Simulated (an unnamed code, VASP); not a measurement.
One calculation of AlCo, two programs

```
Al Co
1.0
     2.79372    0.00000    0.00000
     0.00000    3.95092    0.00000
     0.00000    0.00000   24.87729
Al Co
6 6
Direct
  0.00000 0.50000 0.29691
  0.00000 0.00000 0.38079
  0.00000 0.50000 0.45994
  0.00000 0.00000 0.54006
  0.00000 0.50000 0.61921
  0.00000 0.00000 0.70309
  0.50000 0.00000 0.30517
  0.50000 0.50000 0.38142
  0.50000 0.00000 0.46057
  0.50000 0.50000 0.53943
  0.50000 0.00000 0.61858
  0.50000 0.50000 0.69483
```

Alike in both runs: functional LDA; k mesh 12 × 9 × 1; occupations gaussian, width 0.1 eV; no spin polarisation.

The unnamed code relaxed the structure, and its values are those at the end. VASP's run is a single point on that final structure, the one shown.

|  | VASP | unnamed code |
| --- | --- | --- |
| version | VASP 6.6.1 | unnamed code |
| potentials or method | VASP PAW LDA potentials, release 64 (Al, Co) | scalar-relativistic, plane waves, PAW |
| plane-wave cutoff (eV) | 520 | 420 |
| valence electrons in the cell | 72 | 120 |

VASP gave:

| Quantity | Value |
| --- | --- |
| gap on the k mesh at the Fermi level (eV) | none |
| rms of the force components (eV/Å) | 0.008 |

Question: Estimate the unnamed code's values.

Answer: gap on the k mesh at the Fermi level (eV): none; rms of the force components (eV/Å): 0.000.

LDA's correlation is that of Perdew and Zunger in VASP and of Perdew and Wang (1992) in the unnamed code. A gap of «none» marks a metal or a gap that the smearing closes. VASP's potentials hold 72 valence electrons a cell and the unnamed code's 120, so a difference there can come from the potentials and not from the codes. The unnamed code's warnings: xc potential rough in thin density.

Time and hardware:

- unnamed code: 220 s of wall time on 4 threads of an Intel Xeon at 2.5 GHz (Skylake/Cascade Lake), started by `dft run input.yaml --threads 4 --pin off --max-ram 8192MiB --backend cpu --events-out ev --progress --plain --runs-dir out`.

Each run was timed once on a host shared with other jobs, which can slow it. The unnamed code's time covers its whole relaxation, of 5 steps. The unnamed code was a development build. These times show the scale of the cost.
